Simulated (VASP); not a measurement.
Here is a VASP 6.6.1 calculation.

Contents of INCAR:

```
PREC = Accurate
ENCUT = 500
EDIFF = 1E-7
ISMEAR = 1
SIGMA = 0.05
LREAL = False
LASPH = True
NELM = 120
ALGO = Normal
ISIF = 3
LWAVE = False
LCHARG = False
GGA = PE
IVDW = 12
IBRION = 2
NSW = 80
EDIFFG = -0.005
GGA_COMPAT = False
NELMIN = 4
```

Contents of KPOINTS:

```
regular mesh
0
Gamma
  19 19 19
```

File POSCAR:

```
Se
1.0
    2.4314530000      0.0000000000      0.0000000000
   -0.8104843079      2.2923958816      0.0000000000
   -0.8104843079     -1.1461978869      1.9852731001
Se
1
Direct
    0.0000000000      0.0000000000      0.0000000000
```

Potentials or basis: VASP PAW PBE potentials, release 64 (Se).

Launch:

```console
$ cat potpaw_PBE.64/Se/POTCAR > POTCAR
$ mpirun -np 1 vasp_std > vasp.out
```

Problem. What does it give for the relaxed volume?

Solution. 19.51 Å³/atom.

Problem. What does it give for the relaxed cell?

Solution. a = 2.937 Å, b = 2.937 Å, c = 2.937 Å, α = 109.47°, β = 109.47°, γ = 109.47°.

Step by step:
```tsv
step	energy change (eV)	largest force (eV/Å)	pressure (GPa)	volume (Å³)
1	0.0000	0.0000	160.11	11.07
2	-1.1796	0.0000	-10.42	39.90
3	-2.5145	0.0000	-4.09	20.64
4	-2.5251	0.0000	-2.34	20.12
5	-2.5296	0.0000	0.12	19.48
6	-2.5292	0.0000	-0.70	19.69
7	-2.5296	0.0000	0.18	19.47
8	-2.5296	0.0000	0.00	19.51
```

Caveat: the volume moved by over 15 % at a fixed basis, so the end points are rough. Zero-point motion and thermal expansion aren't in these numbers.

The PBE+D3(BJ) cell relaxation behind this took 2.7 min of wall time on one MPI rank of Intel Xeon 8259CL. The host was shared with other jobs.
